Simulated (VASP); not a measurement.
# GdO (F-43m) in VASP: further runs

GdO is run at these levels: PBE, PBEsol; tasks: single point.

Everything below comes from runs of VASP 6.6.1. Logs are shortened: lines on timing, memory, paths and dates and some standing lists are left out, and cuts for length are marked.

### Step 1. The cell of the first run

Symmetry: F-43m, No. 216, cubic system. The conventional cell has a = 5.400 Å, b = 5.400 Å, c = 5.400 Å, α = 90.00°, β = 90.00°, γ = 90.00°. Within 3.1 Å of Gd (site symmetry -43m) lie 4 O at 2.34 Å. O (site symmetry -43m) has 4 Gd at 2.34 Å within 3.1 Å.

### Step 2. Single point, PBE

INCAR reads:

```
SYSTEM = GdO
PREC = Accurate
ENCUT = 600
EDIFF = 1E-6
ISMEAR = 0
SIGMA = 0.05
LREAL = .FALSE.
LASPH = .TRUE.
NELM = 200
ALGO = Normal
ISIF = 2
LWAVE = .FALSE.
LCHARG = .FALSE.
GGA = PE
NBANDS = 19
GGA_COMPAT = .FALSE.
LMAXMIX = 6
```

KPOINTS reads:

```
Automatic mesh
0
G
  4 4 4
  0 0 0
```

POSCAR reads:

```
GdO
1.0
    0.0000000000      2.7000000000      2.7000000000
    2.7000000000      0.0000000000      2.7000000000
    2.7000000000      2.7000000000      0.0000000000
Gd O
1 1
Direct
    0.0000000000      0.0000000000      0.0000000000
    0.2500000000      0.2500000000      0.2500000000
```

Potentials or basis: VASP PAW PBE potentials, release 64 (Gd, O).

Command:

```
> cat potpaw_PBE.64/Gd/POTCAR potpaw_PBE.64/O/POTCAR > POTCAR
> mpirun -np 1 vasp_std > vasp.out
```

OUTCAR:

```text
SYSTEM = GdO
   PREC = Accurate
   ENCUT = 600
   EDIFF = 1E-6
   ISMEAR = 0
   LREAL = .FALSE.
   LASPH = .TRUE.
   NELM = 200
   ISIF = 2
   GGA = PE

 ion  position               nearest neighbor table
   1  0.000  0.000  0.000-   2 2.34   2 2.34   2 2.34   2 2.34
   2  0.250  0.250  0.250-   1 2.34   1 2.34   1 2.34   1 2.34

  LATTYP: Found a face centered cubic cell.
 ALAT       =     5.4000000000

  Lattice vectors:

 A1 = (   0.0000000000,   2.7000000000,   2.7000000000)
 A2 = (   2.7000000000,   0.0000000000,   2.7000000000)
 A3 = (   2.7000000000,   2.7000000000,   0.0000000000)

Analysis of symmetry for initial positions (statically):
=====================================================================
 Subroutine PRICEL returns:
 Original cell was already a primitive cell.

 Routine SETGRP: Setting up the symmetry group for a
 face centered cubic supercell.

 Subroutine GETGRP returns: Found 24 space group operations
 (whereof 24 operations were pure point group operations)
 out of a pool of 48 trial point group operations.

The static configuration has the point symmetry T_d .

Analysis of symmetry for dynamics (positions and initial velocities):
=====================================================================
 Subroutine PRICEL returns:
 Original cell was already a primitive cell.

 Routine SETGRP: Setting up the symmetry group for a
 face centered cubic supercell.

 Subroutine GETGRP returns: Found 24 space group operations
 (whereof 24 operations were pure point group operations)
 out of a pool of 48 trial point group operations.

The dynamic configuration has the point symmetry T_d .

 Subroutine INISYM returns: Found 24 space group operations
 (whereof 24 operations are pure point group operations),
 and found     1 'primitive' translations

----------------------------------------------------------------------------------------

                                     Primitive cell

  volume of cell :      39.3660

  direct lattice vectors                    reciprocal lattice vectors
     0.000000000  2.700000000  2.700000000    -0.185185185  0.185185185  0.185185185
     2.700000000  0.000000000  2.700000000     0.185185185 -0.185185185  0.185185185
     2.700000000  2.700000000  0.000000000     0.185185185  0.185185185 -0.185185185

  length of vectors
     3.818376618  3.818376618  3.818376618     0.320750150  0.320750150  0.320750150

  position of ions in fractional coordinates (direct lattice)
     0.000000000  0.000000000  0.000000000
     0.250000000  0.250000000  0.250000000

  ion indices of the primitive-cell ions
   primitive index   ion index
                 1           1
                 2           2

----------------------------------------------------------------------------------------

 KPOINTS: Automatic mesh

Automatic generation of k-mesh.
 Grid dimensions read from file:
 generate k-points for:    4    4    4

 Generating k-lattice:

  Cartesian coordinates                     Fractional coordinates (reciprocal lattice)
    -0.046296296  0.046296296  0.046296296     0.250000000  0.000000000  0.000000000
     0.046296296 -0.046296296  0.046296296     0.000000000  0.250000000  0.000000000
     0.046296296  0.046296296 -0.046296296     0.000000000  0.000000000  0.250000000

  Length of vectors
     0.080187537  0.080187537  0.080187537

  Shift w.r.t. Gamma in fractional coordinates (k-lattice)
     0.000000000  0.000000000  0.000000000

 Subroutine IBZKPT returns following result:
 ===========================================

 Found      8 irreducible k-points:

 Following reciprocal coordinates:
            Coordinates               Weight
  0.000000  0.000000  0.000000      1.000000
  0.250000  0.000000  0.000000      8.000000
  0.500000  0.000000  0.000000      4.000000
  0.250000  0.250000  0.000000      6.000000
  0.500000  0.250000  0.000000     24.000000
 -0.250000  0.250000  0.000000     12.000000
  0.500000  0.500000  0.000000      3.000000
 -0.250000  0.500000  0.250000      6.000000
   k-points           NKPTS =      8   k-points in BZ     NKDIM =      8   number of bands    NBANDS=     19
   number of dos      NEDOS =    301   number of ions     NIONS =      2
   total plane-waves  NPLWV =  32768
   dimension x,y,z NGX =    32 NGY =   32 NGZ =   32
   dimension x,y,z NGXF=    64 NGYF=   64 NGZF=   64
   ions per type =               1   1
   NGX,Y,Z   is equivalent  to a cutoff of  13.93, 13.93, 13.93 a.u.
   NGXF,Y,Z  is equivalent  to a cutoff of  27.86, 27.86, 27.86 a.u.
 SYSTEM =  GdO
   PREC   = accura    normal or accurate (medium, high low for compatibility)
   ISTART =      0    job   : 0-new  1-cont  2-samecut
   ICHARG =      2    charge: 1-file 2-atom 10-const
   ISPIN  =      1    spin polarized calculation?
   LNONCOLLINEAR =      F non collinear calculations
   LSORBIT =      F    spin-orbit coupling
   LASPH  =      T    aspherical Exc in radial PAW
   ENCUT  =  600.0 eV  44.10 Ry    6.64 a.u.   7.63  7.63  7.63*2*pi/ulx,y,z
   NELM   =    200;   NELMIN=  2; NELMDL= -5     # of ELM steps
   EDIFF  = 0.1E-05   stopping-criterion for ELM
   LREAL  =      F    real-space projection
   EDIFFG = 0.1E-04   stopping-criterion for IOM
   NSW    =      0    number of steps for IOM
   IBRION =     -1    ionic relax: 0-MD 1-quasi-New 2-CG
   NFREE  =      0    steps in history (QN), initial steepest desc. (CG)
   ISIF   =      2    stress and relaxation
   ISYM   =      2    0-nonsym 1-usesym 2-fastsym
   POTIM  = 0.5000    time-step for ionic-motion
   TEBEG  =    0.0;   TEEND  =   0.0 temperature during run
   PSTRESS=    0.0 pullay stress
   NELECT =      24.0000    total number of electrons
   NUPDOWN=      -1.0000    fix difference up-down
   EMIN   =  10.00;   EMAX   =-10.00  energy-range for DOS
   EFERMI =   0.00;   METHOD = LEGACY
   ISMEAR =     0;   SIGMA  =   0.05  broadening in eV -4-tet -1-fermi 0-gaus
   EFERMI_NEDOS =   21; number of points for ismear=-14 and -15
   IALGO  =     38    algorithm
   IMIX   =      4    mixing-type and parameters
     AMIX     =   0.40;   BMIX     =  1.00
     AMIX_MAG =   1.60;   BMIX_MAG =  1.00
  volume/ion in A,a.u.               =      19.68       132.83
  Fermi-wavevector in a.u.,A,eV,Ry     =   1.388156  2.623234 26.218100  1.926976
  Thomas-Fermi vector in A             =   2.512309
   LORBIT       =      0    0 simple, 1 ext, 2 COOP (PROOUT), +10 PAW based schemes
   GGA     = PE    functional components
   LHFCALC =     F    Hartree Fock is set to
   AEXX    =    0.0000 exact exchange contribution
   IVDW    =     0    specifies the selected vdW correction
   LEPSILON=     F    determine dielectric tensor
   LRPA    =     F    only Hartree local field effects (RPA)
 non-spin polarized calculation
 Gauss-broadening in eV      SIGMA  =   0.05
  energy-cutoff  :      600.00
  volume of cell :       39.37
 maximum number of plane-waves:      1363
 NGX is ok and might be reduce to    32

 number of electron      24.0000009 magnetization

 Free energy of the ion-electron system (eV)
  ---------------------------------------------------
  ext. energy  EPLUGINS =         0.00000000
  ---------------------------------------------------
  free energy    TOTEN  =       -14.89195401 eV

  energy without entropy =      -14.82945848  energy(sigma->0) =      -14.86070624

 E-fermi :   3.4948     XC(G=0): -10.0373

 val. band max:        3.4853802018   @ k =   0.5000   0.2500   0.0000
 cond. band min:       3.5002966631   @ k =  -0.2500   0.5000   0.2500
 fundamental gap:      0.0149164613
 Fermi energy:         3.4948437594

 k-point     1 :       0.0000    0.0000    0.0000
  band No.  band energies     occupation
      1     -38.7606      2.00000
      2     -16.6204      2.00000
      3     -16.6204      2.00000
      4     -16.6204      2.00000
      5     -15.4616      2.00000
      6      -1.6092      2.00000
[... 11 lines left out ...]
     18       7.6573      0.00000
     19       9.4910      0.00000

 k-point     2 :       0.2500    0.0000    0.0000
  band No.  band energies     occupation
      1     -38.7359      2.00000
      2     -17.5475      2.00000
      3     -16.6698      2.00000
      4     -16.6698      2.00000
      5     -14.6374      2.00000
      6      -1.6698      2.00000
[... 11 lines left out ...]
     18       7.1265      0.00000
     19       8.4724      0.00000

 k-point     3 :       0.5000    0.0000    0.0000
  band No.  band energies     occupation
      1     -38.7111      2.00000
      2     -18.0939      2.00000
      3     -16.7183      2.00000
      4     -16.7183      2.00000
      5     -14.2228      2.00000
      6      -1.2529      2.00000
[... 11 lines left out ...]
     18       7.4061      0.00000
     19       7.6458      0.00000

 k-point     4 :       0.2500    0.2500    0.0000
  band No.  band energies     occupation
      1     -38.7277      2.00000
      2     -17.6706      2.00000
      3     -16.7479      2.00000
      4     -16.7479      2.00000
      5     -14.4187      2.00000
      6      -2.0700      2.00000
[... 11 lines left out ...]
     18       8.4354      0.00000
     19       9.4905      0.00000

 k-point     5 :       0.5000    0.2500    0.0000
  band No.  band energies     occupation
      1     -38.7030      2.00000
      2     -18.0983      2.00000
      3     -16.9323      2.00000
      4     -16.7959      2.00000
      5     -13.9752      2.00000
      6      -1.7340      2.00000
[... 11 lines left out ...]
     18       8.0504      0.00000
     19       9.4453      0.00000

 k-point     6 :      -0.2500    0.2500    0.0000
  band No.  band energies     occupation
      1     -38.7112      2.00000
      2     -17.9644      2.00000
      3     -16.9407      2.00000
      4     -16.7191      2.00000
      5     -14.1076      2.00000
      6      -1.4570      2.00000
[... 11 lines left out ...]
     18       6.7864      0.00000
     19       8.7279      0.00000

 k-point     7 :       0.5000    0.5000    0.0000
  band No.  band energies     occupation
      1     -38.6948      2.00000
      2     -18.2453      2.00000
      3     -16.8717      2.00000
      4     -16.8717      2.00000
      5     -13.8828      2.00000
      6      -2.1651      2.00000
[... 11 lines left out ...]
     18       9.4180      0.00000
     19       9.9037      0.00000

 k-point     8 :      -0.2500    0.5000    0.2500
  band No.  band energies     occupation
      1     -38.6947      2.00000
      2     -18.1628      2.00000
      3     -17.0194      2.00000
      4     -16.8804      2.00000
      5     -13.8034      2.00000
      6      -1.3995      2.00000
[... 11 lines left out ...]
     18       8.3662      0.00000
     19       9.5310      0.00000

------------------------ aborting loop because EDIFF is reached ----------------------------------------

  FORCE on cell =-STRESS in cart. coord.  units (eV):
  Direction    XX          YY          ZZ          XY          YZ          ZX
  --------------------------------------------------------------------------------------
  -------------------------------------------------------------------------------------
  Total       -1.2058867     -1.2058867     -1.2058867     -0.0000000     -0.0000000     -0.0000000
  in kB      -49.0790113    -49.0790113    -49.0790113     -0.0000000     -0.0000000     -0.0000000
  external PRESSURE =     -49.0790113 kB  Pullay stress =       0.0000000 kB

 VOLUME and BASIS-vectors are now :
 -----------------------------------------------------------------------------
  energy-cutoff  :      600.00
  volume of cell :       39.37
      direct lattice vectors                 reciprocal lattice vectors
     0.000000000  2.700000000  2.700000000    -0.185185185  0.185185185  0.185185185
     2.700000000  0.000000000  2.700000000     0.185185185 -0.185185185  0.185185185
     2.700000000  2.700000000  0.000000000     0.185185185  0.185185185 -0.185185185

 POSITION                                       TOTAL-FORCE (eV/Angst)
 -----------------------------------------------------------------------------------
      0.00000      0.00000      0.00000        -0.000000     -0.000000      0.000000
      1.35000      1.35000      1.35000         0.000000      0.000000     -0.000000
 -----------------------------------------------------------------------------------
    total drift:                               -0.000000     -0.000000     -0.000000

  FREE ENERGIE OF THE ION-ELECTRON SYSTEM (eV)
  ---------------------------------------------------
  free  energy   TOTEN  =       -14.8919540070 eV

  energy  without entropy=      -14.8294584778  energy(sigma->0) =      -14.86070624
```

Wall time 39 s (1 thread of Intel Xeon 8259CL, shared host); peak memory 0.18 GiB.

Results:

```
Free energy            : -14.8920 eV
Pressure               : -4.9 GPa
Band gap on the k mesh : zero (bands 12 and 13 overlap by 0.04 eV)
```

Caveat: the k points lie up to 0.50 Å⁻¹ apart; spin-orbit coupling is left out, which moves the levels of the heavy elements; the run has no spin polarisation; semilocal functionals describe open f shells poorly, which spoils levels, moments and volumes.

### Step 3. Single point, PBE

INCAR reads:

```
PREC = Accurate
ENCUT = 600
EDIFF = 1E-6
ISMEAR = 0
SIGMA = 0.05
LREAL = F
LASPH = T
NELM = 200
ALGO = Normal
ISIF = 2
LWAVE = F
LCHARG = F
GGA = PE
NBANDS = 19
GGA_COMPAT = F
LMAXMIX = 6
```

KPOINTS reads:

```
Automatic mesh
0
Gamma
  4 4 4
```

POSCAR is that of step 2.

Potentials or basis: VASP PAW PBE potentials, release 64 (Gd, O).

Command:

```
> cat potpaw_PBE.64/Gd/POTCAR potpaw_PBE.64/O/POTCAR > POTCAR
> mpirun -np 1 vasp_std > vasp.out
```

Run time: 30 s. Hardware: 1 thread of Intel Xeon 8259CL, shared host; peak memory 0.18 GiB.

The run converged. Its results:

```yaml
Free_energy: -14.8920 eV
Pressure: -4.9 GPa
Band_gap_on_the_k_mesh: zero (bands 12 and 13 overlap by 0.04 eV)
```

Levels at points of the mesh, in eV from the Fermi level:
```csv
k point,band 10,band 11,band 12,band 13,band 14,band 15
"(0.00, 0.00, 0.00)",-0.06,-0.06,-0.06,0.12,0.12,0.12
"(0.50, 0.00, 0.00)",-0.19,0.01,0.01,0.02,0.02,0.13
"(0.50, 0.50, 0.00)",-0.13,-0.04,-0.04,-0.04,0.15,0.15
```

Caveat: the k points lie up to 0.50 Å⁻¹ apart; spin-orbit coupling is left out, which moves the levels of the heavy elements; the run has no spin polarisation; semilocal functionals describe open f shells poorly, which spoils levels, moments and volumes. With open d or f shells a metallic result of PBE can be an artefact of self-interaction; +U or a hybrid may open a gap.

(Continued in part 2 of 2.)
